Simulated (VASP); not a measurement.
# AcS (Fm-3m) in VASP: further runs

Runs on AcS. Level: PBE. Tasks: single point.

Program: VASP 6.6.1. These are calculated values, not measurements. Logs are shortened: lines on timing, memory, paths and dates and some standing lists are left out, and cuts for length are marked.

**1. The cell of the first run**

Symmetry: Fm-3m, No. 225, cubic system. Conventional cell: a = 6.449 Å, b = 6.449 Å, c = 6.449 Å, α = 90.00°, β = 90.00°, γ = 90.00°. Within 4.2 Å of Ac (site symmetry m-3m) lie 6 S at 3.22 Å. Within 4.2 Å of S (site symmetry m-3m) lie 6 Ac at 3.22 Å.

**2. Single point, PBE**

The input, INCAR:

```
SYSTEM = AcS
ALGO = Normal
EDIFF = 1E-6
ENCUT = 520
GGA = PE
ISIF = 2
ISMEAR = 0
LASPH = .True.
LCHARG = .False.
LREAL = .False.
LWAVE = .False.
NBANDS = 16
NELM = 60
PREC = Accurate
SIGMA = 0.05
```

The input, KPOINTS:

```
k-points
0
Gamma
  6 6 6
  0 0 0
```

The input, POSCAR:

```
AcS
1.0
    0.0000000000      3.2247271848      3.2247271848
    3.2247271848      0.0000000000      3.2247271848
    3.2247271848      3.2247271848      0.0000000000
Ac S
1 1
Direct
    0.5000000000      0.5000000000      0.5000000000
    0.0000000000      0.0000000000      0.0000000000
```

Potentials or basis: VASP PAW PBE potentials, release 64 (Ac, S).

On the command line:

```console
cat potpaw_PBE.64/Ac/POTCAR potpaw_PBE.64/S/POTCAR > POTCAR
mpirun -np 1 vasp_std > vasp.out
```

OUTCAR:

```text
SYSTEM = AcS
   EDIFF = 1E-6
   ENCUT = 520
   GGA = PE
   ISIF = 2
   ISMEAR = 0
   LASPH = .True.
   LREAL = .False.
   NELM = 60
   PREC = Accurate

 ion  position               nearest neighbor table
   1  0.500  0.500  0.500-   2 3.22   2 3.22   2 3.22   2 3.22   2 3.22   2 3.22
   2  0.000  0.000  0.000-   1 3.22   1 3.22   1 3.22   1 3.22   1 3.22   1 3.22

  LATTYP: Found a face centered cubic cell.
 ALAT       =     6.4494543696

  Lattice vectors:

 A1 = (   0.0000000000,   3.2247271848,   3.2247271848)
 A2 = (   3.2247271848,   0.0000000000,   3.2247271848)
 A3 = (   3.2247271848,   3.2247271848,   0.0000000000)

Analysis of symmetry for initial positions (statically):
=====================================================================
 Subroutine PRICEL returns:
 Original cell was already a primitive cell.

 Routine SETGRP: Setting up the symmetry group for a
 face centered cubic supercell.

 Subroutine GETGRP returns: Found 48 space group operations
 (whereof 48 operations were pure point group operations)
 out of a pool of 48 trial point group operations.

The static configuration has the point symmetry O_h .

Analysis of symmetry for dynamics (positions and initial velocities):
=====================================================================
 Subroutine PRICEL returns:
 Original cell was already a primitive cell.

 Routine SETGRP: Setting up the symmetry group for a
 face centered cubic supercell.

 Subroutine GETGRP returns: Found 48 space group operations
 (whereof 48 operations were pure point group operations)
 out of a pool of 48 trial point group operations.

The dynamic configuration has the point symmetry O_h .

 Subroutine INISYM returns: Found 48 space group operations
 (whereof 48 operations are pure point group operations),
 and found     1 'primitive' translations

----------------------------------------------------------------------------------------

                                     Primitive cell

  volume of cell :      67.0670

  direct lattice vectors                    reciprocal lattice vectors
     0.000000000  3.224727185  3.224727185    -0.155051876  0.155051876  0.155051876
     3.224727185  0.000000000  3.224727185     0.155051876 -0.155051876  0.155051876
     3.224727185  3.224727185  0.000000000     0.155051876  0.155051876 -0.155051876

  length of vectors
     4.560452920  4.560452920  4.560452920     0.268557727  0.268557727  0.268557727

  position of ions in fractional coordinates (direct lattice)
     0.500000000  0.500000000  0.500000000
[... 69 lines left out ...]
   EDIFF  = 0.1E-05   stopping-criterion for ELM
   LREAL  =      F    real-space projection
   EDIFFG = 0.1E-04   stopping-criterion for IOM
   NSW    =      0    number of steps for IOM
   IBRION =     -1    ionic relax: 0-MD 1-quasi-New 2-CG
   NFREE  =      0    steps in history (QN), initial steepest desc. (CG)
   ISIF   =      2    stress and relaxation
   ISYM   =      2    0-nonsym 1-usesym 2-fastsym
   POTIM  = 0.5000    time-step for ionic-motion
   TEBEG  =    0.0;   TEEND  =   0.0 temperature during run
   PSTRESS=    0.0 pullay stress
   NELECT =      17.0000    total number of electrons
   NUPDOWN=      -1.0000    fix difference up-down
   EMIN   =  10.00;   EMAX   =-10.00  energy-range for DOS
   EFERMI =   0.00;   METHOD = LEGACY
   ISMEAR =     0;   SIGMA  =   0.05  broadening in eV -4-tet -1-fermi 0-gaus
   EFERMI_NEDOS =   21; number of points for ismear=-14 and -15
   IALGO  =     38    algorithm
   IMIX   =      4    mixing-type and parameters
     AMIX     =   0.40;   BMIX     =  1.00
     AMIX_MAG =   1.60;   BMIX_MAG =  1.00
  volume/ion in A,a.u.               =      33.53       226.30
  Fermi-wavevector in a.u.,A,eV,Ry     =   1.036068  1.957884 14.604989  1.073436
  Thomas-Fermi vector in A             =   2.170441
   LORBIT       =      0    0 simple, 1 ext, 2 COOP (PROOUT), +10 PAW based schemes
   GGA     = PE    functional components
   LHFCALC =     F    Hartree Fock is set to
   AEXX    =    0.0000 exact exchange contribution
   IVDW    =     0    specifies the selected vdW correction
   LEPSILON=     F    determine dielectric tensor
   LRPA    =     F    only Hartree local field effects (RPA)
 non-spin polarized calculation
 Gauss-broadening in eV      SIGMA  =   0.05
  energy-cutoff  :      520.00
  volume of cell :       67.07
 maximum number of plane-waves:      1821
 NGX is ok and might be reduce to    36
   NGX = 17   NGY = 17   NGZ = 17

 number of electron      17.0000002 magnetization

 Free energy of the ion-electron system (eV)
  ---------------------------------------------------
  ext. energy  EPLUGINS =         0.00000000
  ---------------------------------------------------
  free energy    TOTEN  =       -11.89948791 eV

  energy without entropy =      -11.89768575  energy(sigma->0) =      -11.89858683

 E-fermi :   6.4983     XC(G=0):  -9.2455

 val. band max:        6.4965924963   @ k =   0.1667   0.0000   0.0000
 cond. band min:       6.6018338347   @ k =  -0.1667   0.1667   0.0000
 fundamental gap:      0.1052413385
 Fermi energy:         6.4983481342

 k-point     1 :       0.0000    0.0000    0.0000
  band No.  band energies     occupation
      1     -30.0347      2.00000
      2      -9.5710      2.00000
      3      -9.5710      2.00000
      4      -9.5710      2.00000
      5      -7.2987      2.00000
      6       2.9593      2.00000
[... 281 lines left out ...]
      3      -9.8335      2.00000
      4      -9.7978      2.00000
      5      -6.9007      2.00000
      6       2.0752      2.00000
[... 8 lines left out ...]
     15      10.3585      0.00000
     16      10.4894      0.00000

------------------------ aborting loop because EDIFF is reached ----------------------------------------

  FORCE on cell =-STRESS in cart. coord.  units (eV):
  Direction    XX          YY          ZZ          XY          YZ          ZX
  --------------------------------------------------------------------------------------
  -------------------------------------------------------------------------------------
  Total       -3.4485135     -3.4485135     -3.4485135     -0.0000000      0.0000000     -0.0000000
  in kB      -82.3822361    -82.3822361    -82.3822361     -0.0000000      0.0000000     -0.0000000
  external PRESSURE =     -82.3822361 kB  Pullay stress =       0.0000000 kB

 VOLUME and BASIS-vectors are now :
 -----------------------------------------------------------------------------
  energy-cutoff  :      520.00
  volume of cell :       67.07
      direct lattice vectors                 reciprocal lattice vectors
     0.000000000  3.224727185  3.224727185    -0.155051876  0.155051876  0.155051876
     3.224727185  0.000000000  3.224727185     0.155051876 -0.155051876  0.155051876
     3.224727185  3.224727185  0.000000000     0.155051876  0.155051876 -0.155051876

 POSITION                                       TOTAL-FORCE (eV/Angst)
 -----------------------------------------------------------------------------------
      3.22473      3.22473      3.22473        -0.000000      0.000000      0.000000
      0.00000      0.00000      0.00000         0.000000     -0.000000     -0.000000
 -----------------------------------------------------------------------------------
    total drift:                                0.000000      0.000000      0.000000

  FREE ENERGIE OF THE ION-ELECTRON SYSTEM (eV)
  ---------------------------------------------------
  free  energy   TOTEN  =       -11.8994879057 eV

  energy  without entropy=      -11.8976857493  energy(sigma->0) =      -11.89858683
```

Run time: 42 s. Hardware: 1 thread of AMD EPYC 7R43 (Zen 3), shared host; peak memory 0.17 GiB.

Results:

```yaml
Free_energy: -11.8995 eV
Pressure: -8.2 GPa
Band_gap_on_the_k_mesh: zero (an odd number of electrons rules out a gap without spin polarisation)
```

Caveat: the cell stands under tension; spin-orbit coupling is left out, which moves the levels of the heavy elements; an odd number of electrons without spin polarisation forces a metal; a magnetic or distorted state may lie lower.

**3. Single point, PBE**

This run uses another cell than the first one, of 28.27 Å³/atom.

The input, INCAR:

```
  PREC = Accurate
  ENCUT = 520
  EDIFF = 1E-6
  ISMEAR = 0
  SIGMA = 0.05
  LREAL = False
  LASPH = True
  NELM = 80
  ALGO = Normal
  ISIF = 2
  LWAVE = False
  LCHARG = False
  GGA = PE
  NBANDS = 16
```

The input, KPOINTS:

```
Automatic mesh
0
Gamma
  10 10 10
```

The input, POSCAR:

```
AcS
1.0
    0.0000000000      3.0461593945      3.0461593945
    3.0461593945      0.0000000000      3.0461593945
    3.0461593945      3.0461593945      0.0000000000
Ac S
1 1
Direct
    0.5000000000      0.5000000000      0.5000000000
    0.0000000000      0.0000000000      0.0000000000
```

Potentials or basis: VASP PAW PBE potentials, release 64 (Ac, S).

On the command line:

```console
cat potpaw_PBE.64/Ac/POTCAR potpaw_PBE.64/S/POTCAR > POTCAR
mpirun -np 1 vasp_std > vasp.out
```

OUTCAR:

```text
PREC = Accurate
   ENCUT = 520
   EDIFF = 1E-6
   ISMEAR = 0
   LREAL = False
   LASPH = True
   NELM = 80
   ISIF = 2
   GGA = PE

 ion  position               nearest neighbor table
   1  0.500  0.500  0.500-   2 3.05   2 3.05   2 3.05   2 3.05   2 3.05   2 3.05
   2  0.000  0.000  0.000-   1 3.05   1 3.05   1 3.05   1 3.05   1 3.05   1 3.05

  LATTYP: Found a face centered cubic cell.
 ALAT       =     6.0923187890

  Lattice vectors:

 A1 = (   0.0000000000,   3.0461593945,   3.0461593945)
 A2 = (   3.0461593945,   0.0000000000,   3.0461593945)
 A3 = (   3.0461593945,   3.0461593945,   0.0000000000)

Analysis of symmetry for initial positions (statically):
=====================================================================
 Subroutine PRICEL returns:
 Original cell was already a primitive cell.

 Routine SETGRP: Setting up the symmetry group for a
 face centered cubic supercell.

 Subroutine GETGRP returns: Found 48 space group operations
 (whereof 48 operations were pure point group operations)
 out of a pool of 48 trial point group operations.

The static configuration has the point symmetry O_h .

Analysis of symmetry for dynamics (positions and initial velocities):
[... 161 lines left out ...]
 val. band max:        7.7379259827   @ k =  -0.4000   0.3000   0.0000
 cond. band min:       7.8371234536   @ k =   0.0000   0.0000   0.0000
 fundamental gap:      0.0991974709
 Fermi energy:         7.8239947514

 k-point     1 :       0.0000    0.0000    0.0000
  band No.  band energies     occupation
      1     -28.0073      2.00000
      2      -7.5747      2.00000
      3      -7.5747      2.00000
      4      -7.5747      2.00000
      5      -6.3210      2.00000
      6       4.1957      2.00000
[... 433 lines left out ...]
      3      -7.8493      2.00000
      4      -7.8110      2.00000
      5      -5.6196      2.00000
      6       3.1633      2.00000
[... 8 lines left out ...]
     15      12.2819      0.00000
     16      12.7083      0.00000

 [... further k-points ...]

------------------------ aborting loop because EDIFF is reached ----------------------------------------

  FORCE on cell =-STRESS in cart. coord.  units (eV):
  Direction    XX          YY          ZZ          XY          YZ          ZX
  --------------------------------------------------------------------------------------
  -------------------------------------------------------------------------------------
  Total       -0.0452901     -0.0452901     -0.0452901      0.0000000      0.0000000     -0.0000000
  in kB       -1.2835880     -1.2835880     -1.2835880      0.0000000      0.0000000     -0.0000000
  external PRESSURE =      -1.2835880 kB  Pullay stress =       0.0000000 kB

 VOLUME and BASIS-vectors are now :
 -----------------------------------------------------------------------------
  energy-cutoff  :      520.00
  volume of cell :       56.53
      direct lattice vectors                 reciprocal lattice vectors
     0.000000000  3.046159395  3.046159395    -0.164141115  0.164141115  0.164141115
     3.046159395  0.000000000  3.046159395     0.164141115 -0.164141115  0.164141115
     3.046159395  3.046159395  0.000000000     0.164141115  0.164141115 -0.164141115

 POSITION                                       TOTAL-FORCE (eV/Angst)
 -----------------------------------------------------------------------------------
      3.04616      3.04616      3.04616         0.000000      0.000000      0.000000
      0.00000      0.00000      0.00000        -0.000000     -0.000000     -0.000000
 -----------------------------------------------------------------------------------
    total drift:                                0.000000     -0.000000     -0.000000

  FREE ENERGIE OF THE ION-ELECTRON SYSTEM (eV)
  ---------------------------------------------------
  free  energy   TOTEN  =       -12.1998047675 eV

  energy  without entropy=      -12.1992378122  energy(sigma->0) =      -12.19952129
```

OSZICAR:

```text
N       E                     dE             d eps       ncg     rms          rms(c)
DAV:   1     0.125700557887E+03    0.12570E+03   -0.63379E+03  1504   0.905E+02
DAV:   2     0.762413317060E+00   -0.12494E+03   -0.11867E+03  1672   0.230E+02
DAV:   3    -0.119479171204E+02   -0.12710E+02   -0.12424E+02  2592   0.745E+01
DAV:   4    -0.124801252992E+02   -0.53221E+00   -0.53143E+00  2344   0.142E+01
DAV:   5    -0.125023091063E+02   -0.22184E-01   -0.22182E-01  2456   0.215E+00    0.136E+01
DAV:   6    -0.122098652052E+02    0.29244E+00   -0.63223E-01  2088   0.401E+00    0.938E+00
DAV:   7    -0.122061904879E+02    0.36747E-02   -0.30139E-01  2648   0.287E+00    0.263E+00
DAV:   8    -0.122001735874E+02    0.60169E-02   -0.58417E-02  2128   0.123E+00    0.247E-01
DAV:   9    -0.121997338121E+02    0.43978E-03   -0.54351E-03  2224   0.510E-01    0.128E-01
DAV:  10    -0.121998129192E+02   -0.79107E-04   -0.65961E-04  2176   0.130E-01    0.490E-02
DAV:  11    -0.121998081651E+02    0.47541E-05   -0.21790E-04  2280   0.838E-02    0.336E-02
DAV:  12    -0.121998060457E+02    0.21193E-05   -0.16831E-05  2144   0.299E-02    0.242E-02
DAV:  13    -0.121998046665E+02    0.13792E-05   -0.86230E-06  2248   0.159E-02    0.170E-03
DAV:  14    -0.121998047675E+02   -0.10101E-06   -0.47600E-07  1632   0.556E-03
   1 F= -.12199805E+02 E0= -.12199521E+02  d E =-.566955E-03
```

Wall time 76 s (1 thread of AMD EPYC 7R43 (Zen 3), shared host); peak memory 0.16 GiB.

What came out:

```
Free energy            : -12.1998 eV
Pressure               : -0.1 GPa
Band gap on the k mesh : zero (an odd number of electrons rules out a gap without spin polarisation)
```

Levels at points of the mesh, in eV from the Fermi level:
```
           k point  band 6  band 7  band 8  band 9  band 10  band 11
(0.00, 0.00, 0.00)   -3.63   -3.63   -3.63    0.01     0.22     0.22
(0.50, 0.00, 0.00)   -6.04   -4.88   -4.88    1.71     2.49     3.24
(0.50, 0.50, 0.00)   -3.66   -3.55   -3.55   -1.91     2.88     2.88
```

Caveat: spin-orbit coupling is left out, which moves the levels of the heavy elements; an odd number of electrons without spin polarisation forces a metal; a magnetic or distorted state may lie lower.

**4. Single point, PBE (28.25 Å³/atom)**

This run uses another cell than the first one, of 28.25 Å³/atom.

The input, INCAR:

```
SYSTEM = AcS
PREC = Accurate
ENCUT = 520
EDIFF = 1E-6
ISMEAR = 0
SIGMA = 0.05
LREAL = .FALSE.
LASPH = .TRUE.
NELM = 100
ALGO = Fast
ISIF = 2
LWAVE = .FALSE.
LCHARG = .TRUE.
GGA = PE
LELF = .TRUE.
LVHAR = .TRUE.
NBANDS = 16
```

The input, KPOINTS:

```
regular mesh
0
G
  10 10 10
  0 0 0
```

The input, POSCAR:

```
AcS
1.0
    0.0000000000      3.0454750746      3.0454750746
    3.0454750746      0.0000000000      3.0454750746
    3.0454750746      3.0454750746      0.0000000000
Ac S
1 1
Direct
    0.5000000000      0.5000000000      0.5000000000
    0.0000000000      0.0000000000      0.0000000000
```

On the command line:

```console
cat potpaw_PBE.64/Ac/POTCAR potpaw_PBE.64/S/POTCAR > POTCAR
mpirun -np 1 vasp_std > vasp.out
```

Run time: 2.3 min. Hardware: 1 thread of AMD EPYC 7R43 (Zen 3), shared host; peak memory 0.18 GiB.

It converged, with:

| Item | Value |
| --- | --- |
| Free energy | -12.1998 eV |
| Pressure | -0.1 GPa |
| Band gap on the k mesh | zero (an odd number of electrons rules out a gap without spin polarisation) |

Levels at points of the mesh, in eV from the Fermi level:
```tsv
k point	band 5	band 6	band 7	band 8	band 9	band 10	band 11	band 12
(0.00, 0.00, 0.00)	-14.15	-3.63	-3.63	-3.63	0.02	0.22	0.22	0.22
(0.50, 0.00, 0.00)	-12.37	-6.04	-4.88	-4.88	1.71	2.49	3.24	3.24
(0.50, 0.50, 0.00)	-13.97	-3.66	-3.55	-3.55	-1.91	2.88	2.89	3.64
```

Caveat: spin-orbit coupling is left out, which moves the levels of the heavy elements; an odd number of electrons without spin polarisation forces a metal; a magnetic or distorted state may lie lower.

**5. Single point, PBE**

This run uses another cell than the first one, of 30.13 Å³/atom.

The input, INCAR:

```
  PREC = Accurate
  ENCUT = 520
  EDIFF = 1E-6
  ISMEAR = 0
  SIGMA = 0.05
  LREAL = False
  LASPH = True
  NELM = 80
  ALGO = Normal
  ISIF = 2
  LWAVE = False
  LCHARG = False
  GGA = PE
  NBANDS = 16
```

The input, KPOINTS:

```
Automatic mesh
0
Gamma
  10 10 10
```

The input, POSCAR:

```
AcS
1.0
    0.0000000000      3.1116370623      3.1116370623
    3.1116370623      0.0000000000      3.1116370623
    3.1116370623      3.1116370623      0.0000000000
Ac S
1 1
Direct
    0.5000000000      0.5000000000      0.5000000000
    0.0000000000      0.0000000000      0.0000000000
```

On the command line:

```console
cat potpaw_PBE.64/Ac/POTCAR potpaw_PBE.64/S/POTCAR > POTCAR
mpirun -np 1 vasp_std > vasp.out
```

It took 24 s on 1 thread of Intel Xeon 6975P-C (Granite Rapids), shared host; peak memory 0.24 GiB.

It converged, with:

```yaml
Free_energy: -12.1470 eV
Pressure: -4.2 GPa
Band_gap_on_the_k_mesh: zero (an odd number of electrons rules out a gap without spin polarisation)
```

Levels at points of the mesh, in eV from the Fermi level:
```tsv
k point	band 7	band 8	band 9	band 10	band 11	band 12
(0.00, 0.00, 0.00)	-3.61	-3.61	-0.34	0.21	0.21	0.21
(0.50, 0.00, 0.00)	-4.75	-4.75	1.60	2.23	3.13	3.13
(0.50, 0.50, 0.00)	-3.60	-3.60	-1.79	2.44	2.68	3.45
```

Caveat: the cell stands under tension; spin-orbit coupling is left out, which moves the levels of the heavy elements; an odd number of electrons without spin polarisation forces a metal; a magnetic or distorted state may lie lower.

**6. Summary**

| cell | k mesh | gap on the mesh (eV) | pressure (GPa) |
| --- | --- | --- | --- |
| a = 4.560 Å, angles 60.0°, 2 atoms | 6 × 6 × 6 | none | -8.2 |
| a = 4.308 Å, angles 60.0°, 2 atoms | 10 × 10 × 10 | none | -0.1 |
| a = 4.307 Å, angles 60.0°, 2 atoms | 10 × 10 × 10 | none | -0.1 |
| a = 4.401 Å, angles 60.0°, 2 atoms | 10 × 10 × 10 | none | -4.2 |

Alike in all rows: task single point; level PBE; potentials or basis VASP PAW PBE potentials, release 64 (Ac, S); no spin polarisation; cutoff (eV) 520; smearing gaussian 0.05 eV.

Caveats: spin-orbit coupling is left out, which moves the levels of the heavy elements; an odd number of electrons without spin polarisation forces a metal; a magnetic or distorted state may lie lower; the cell stands under tension (at least some runs).

Total energies depend on the potentials used, so only differences within one code and one set of settings carry meaning.

The gap in the log of VASP goes by the Fermi energy; the results here count the filled bands.